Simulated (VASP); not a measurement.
Pt, 36 atoms in the cell. The cell holds a slab with vacuum, 36 atoms: a = 8.324 Å, b = 8.324 Å, c = 23.797 Å, α = 90.00°, β = 90.00°, γ = 60.00°. 

| Quantity | Value |
| --- | --- |
| Program | VASP 6.6.1 |
| Task | single point |
| Functional | PBE |
| Potentials or basis | VASP PAW PBE potentials, release 64 (Pt) |
| Cutoff | 520 eV |
| k mesh | 4 × 4 × 1 |
| Occupations | gaussian, width 0.1 eV |
| Spin | no spin polarisation |
| Dipole correction | yes |
| Further INCAR settings | LREAL = Auto; ALGO = Fast; EDIFF = 1e-06; NBANDS = 204 |

Potentials or basis: VASP PAW PBE potentials, release 64 (Pt).

Command:

```bash
$ cat potpaw_PBE.64/Pt/POTCAR > POTCAR
$ mpirun -np 4 vasp_std > vasp.out
```

Hardware: 4 MPI ranks on Oxide Virtual Turin-like Processor (shared host).

Estimate the wall time of this run.

Wall time 35 min on 4 MPI ranks on Oxide Virtual Turin-like Processor, on a shared host, peak memory 1.9 GiB a rank. Counts: scf iterations 32, k points 4.
